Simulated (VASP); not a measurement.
System: Ti14Sn (a cell with a defect).

```
Ti Sn
1.0
     5.87871    0.00000    0.00000
    -2.93936    5.09112    0.00000
     0.00000    0.00000    9.29704
Ti Sn
14 1
Cartesian
  -0.0240 1.6973 1.1063
  1.5155 0.7984 8.1473
  -1.4216 4.2101 1.1314
  0.0188 3.4067 3.5544
  -1.5381 4.1677 5.8371
  0.0294 3.3532 8.0989
  2.9623 1.6517 1.1214
  4.3781 0.8341 3.5353
  2.8721 1.8010 5.8339
  4.4428 0.8620 8.0886
  1.4379 4.2659 1.0790
  2.9101 3.3924 3.4313
  1.5403 4.2463 5.8276
  2.9611 3.3792 8.1499
  1.4075 0.8555 3.5278
```

Base run:

* Program: VASP 6.6.1
* Functional: PBEsol
* Potentials or basis: VASP PAW PBE potentials, release 64 (Ti_sv, Sn_d)
* Cutoff: 400 eV
* k mesh: 4 × 4 × 2
* Occupations: methfessel-paxton, width 0.1 eV
* Spin: no spin polarisation

Its results: band gap on the k mesh zero (bands 91 and 92 overlap by 0.60 eV); pressure -6.0 GPa; largest force 0.089 eV/Å.

Problem. The run is repeated on the same cell with these changes: functional from PBEsol to LDA; potentials or basis from VASP PAW PBE potentials, release 64 (Ti_sv, Sn_d) to VASP PAW LDA potentials, release 64 (Ti_sv, Sn_d). What comes out?

Solution. Band gap on the k mesh zero (bands 91 and 92 overlap by 0.60 eV); pressure -9.7 GPa; largest force 0.153 eV/Å.

Caveats: spin-orbit coupling is left out, which moves the levels of the heavy elements; the PAW data sets were made with another functional, which shifts forces and pressure a little (at least some runs).

Wall times with 15 atoms in the input: LDA single point, 33 min; PBEsol single point, 34 min. They ran on one MPI rank of Intel Xeon 8259CL. Launch command: `mpirun -np 1 vasp_std > vasp.out`. Each time covers all that its run computed. The hosts were shared, so the times are rough.
